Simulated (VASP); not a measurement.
A run of VASP 6.6.1 is set up as follows.

File POSCAR:

```
MgSe
1.0
    4.2228066807      0.0000000000      0.0000000000
   -2.1114033403      3.6570578608      0.0000000000
    0.0000000000      0.0000000000      6.8121621400
Mg Se
2 2
Direct
    0.3333333333      0.6666666667     -0.0019100014
    0.6666666667      0.3333333333      0.4980899986
    0.3333333333      0.6666666667      0.3769100014
    0.6666666667      0.3333333333      0.8769100014
```

File INCAR.step1:

```
PREC     = Accurate       # precision mode
ENCUT    = 500            # plane-wave cutoff, eV
EDIFF    = 1E-8           # SCF threshold, eV
ISMEAR   = 0              # smearing method
SIGMA    = 0.01           # smearing width, eV
LREAL    = False          # projectors in reciprocal space
LASPH    = True           # aspherical terms in the spheres
NELM     = 80             # most SCF steps
ALGO     = Normal         # electronic algorithm
LWAVE    = True           # write WAVECAR
LCHARG   = False          # write CHGCAR
GGA      = PE             # functional
```

INCAR.step2

```
PREC     = Accurate       # precision mode
ENCUT    = 500            # plane-wave cutoff, eV
EDIFF    = 1E-8           # SCF threshold, eV
ISMEAR   = 0              # smearing method
SIGMA    = 0.01           # smearing width, eV
LREAL    = False          # projectors in reciprocal space
LASPH    = True           # aspherical terms in the spheres
NELM     = 1              # most SCF steps
ALGO     = Exact          # electronic algorithm
LWAVE    = True           # write WAVECAR
LCHARG   = False          # write CHGCAR
GGA      = PE             # functional
NBANDS   = 147            # bands
LOPTICS  = True           # frequency-dependent dielectric function
ISTART   = 1
```

INCAR.step3

```
PREC     = Accurate       # precision mode
ENCUT    = 500            # plane-wave cutoff, eV
EDIFF    = 1E-8           # SCF threshold, eV
ISMEAR   = 0              # smearing method
SIGMA    = 0.01           # smearing width, eV
LREAL    = False          # projectors in reciprocal space
LASPH    = True           # aspherical terms in the spheres
ALGO     = EVGW0          # electronic algorithm
LWAVE    = False          # write WAVECAR
LCHARG   = False          # write CHGCAR
GGA      = PE             # functional
NELMGW   = 1            
NBANDS   = 147            # bands
ENCUTGW  = 150.0          # cutoff of the response function
NOMEGA   = 48             # frequency points
PRECFOCK = Fast         
ISTART   = 1            
NBANDSGW = 16
```

The input KPOINTS:

```
regular mesh
0
Gamma
  6 6 4
```

Potentials or basis: VASP PAW PBE potentials, release 64 (Mg_GW, Se_GW).

Launch:

```sh
$ cat potpaw_PBE.64/Mg_GW/POTCAR potpaw_PBE.64/Se_GW/POTCAR > POTCAR
$ cp INCAR.step1 INCAR
$ mpirun -np 1 vasp_std > vasp.out
$ cp INCAR.step2 INCAR
$ mpirun -np 1 vasp_std > vasp.out
$ cp INCAR.step3 INCAR
$ mpirun -np 1 vasp_std > vasp.out
```

Q: What does it give for the quasiparticle gap?

A: 4.08 eV.

Q: Predict the least direct quasiparticle gap.

A: 4.08 eV.

Q: What does it give for the band gap of the starting levels on the mesh?

A: 2.64 eV.

Q: Estimate the least direct gap of the starting levels on the mesh.

A: 2.64 eV.

Caveat: bands, screening cutoff and mesh are small and nothing is extrapolated, so the quasiparticle values aren't converged; the structure was generated, so it needn't be the stable form of MgSe.

Run time: the VASP run behind this (4 atoms in its input) took 95 min on one MPI rank of Intel Xeon 8259CL. The host was shared with other jobs.
